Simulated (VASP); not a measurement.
Input of a VASP 6.6.1 run:

The input INCAR:

```
SYSTEM = SnMo2
ALGO = Fast ; EDIFF = 1E-7
ENCUT = 520 ; GGA = PE
ISIF = 2 ; ISMEAR = 0
LASPH = .TRUE. ; LCHARG = .FALSE.
LREAL = .FALSE. ; LWAVE = .FALSE.
NBANDS = 51 ; NELM = 60
PREC = Accurate ; SIGMA = 0.1
```

File KPOINTS:

```
k-points
0
G
  4 4 6
  0 0 0
```

Contents of POSCAR:

```
SnMo2
1.0
    7.6267086605      0.0000000000      0.0000000000
    0.0000000000      4.9842065094      0.0000000000
    0.0000000000      0.0000000000      2.8388890824
Sn Mo
2 4
Direct
    0.5000000000      0.5000000000      0.5000000000
    0.0000000000      0.0000000000      0.0000000000
    0.3300021892      0.9999880390      0.5000000000
    0.8300021892      0.5000119610      0.0000000000
    0.6699978108      0.0000119610      0.5000000000
    0.1699978108      0.4999880390      0.0000000000
```

Potentials or basis: VASP PAW PBE potentials, release 64 (Sn_d, Mo_sv).

The run is started by

```bash
$ cat potpaw_PBE.64/Sn_d/POTCAR potpaw_PBE.64/Mo_sv/POTCAR > POTCAR
$ mpirun -np 1 vasp_std > vasp.out
```

(1) What does it give for the band gap on the k mesh?

(2) What does it give for the pressure?

(3) Predict the largest force.

Results:

(1) zero (bands 42 and 43 overlap by 0.84 eV).

(2) 0.2 GPa.

(3) 0.007 eV/Å.

Caveat: the k points lie up to 0.37 Å⁻¹ apart, too coarse for converged energies and pressures of a metal; spin-orbit coupling is left out, which moves the levels of the heavy elements.

Cost: the PBE single point behind this (6 atoms in its input) took 8.1 min of wall time on one MPI rank of Intel Xeon 8259CL. The host was shared with other jobs, which can slow a run.
